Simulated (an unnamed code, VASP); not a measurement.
**One calculation of AlGa3N4, two programs**

```
CELL_PARAMETERS angstrom
4.65122 0.00000 0.00000
0.00000 4.65122 0.00000
0.00000 0.00000 4.65122
ATOMIC_POSITIONS crystal
Al 0.00000 0.00000 0.00000
Ga 0.50000 0.50000 0.00000
Ga 0.50000 0.00000 0.50000
Ga 0.00000 0.50000 0.50000
N 0.75481 0.75481 0.24519
N 0.75481 0.24519 0.75481
N 0.24519 0.75481 0.75481
N 0.24519 0.24519 0.24519
```

Alike in both runs: task single point; functional LDA; k mesh 6 × 6 × 6; occupations gaussian, width 0.05 eV; no spin polarisation.

|  | VASP | unnamed code |
| --- | --- | --- |
| version | VASP 6.6.1 | unnamed code |
| potentials or method | VASP PAW LDA potentials, release 64 (Al, Ga_d, N), cutoff 520 eV | scalar-relativistic, plane waves, PAW |
| valence electrons in the cell | 62 | 62 |

```tsv
	VASP	unnamed code	unnamed code less VASP
gap on the k mesh at the Fermi level (eV)	1.54	1.53	-0.010
least direct gap on the mesh (eV)	1.54	1.53	-0.010
pressure (GPa)	-21.5	-22.1	-0.58
rms of the force components (eV/Å)	0.010	0.001	-0.0090
```

LDA's correlation is that of Perdew and Zunger in VASP and of Perdew and Wang (1992) in the unnamed code. Atom by atom the forces differ by 0.009 eV/Å (rms over components).

Run times:

- unnamed code: 4.5 s of wall time on 2 threads of an Arm Neoverse V2, started by `dft run input.yaml --threads 2 --pin off --max-ram 4096MiB --backend cpu --events-out ev --progress --plain --runs-dir out`.

Each time is that of a single run on a shared host, so it is rough. A time includes anything else that the run computed. The unnamed code was a development build.
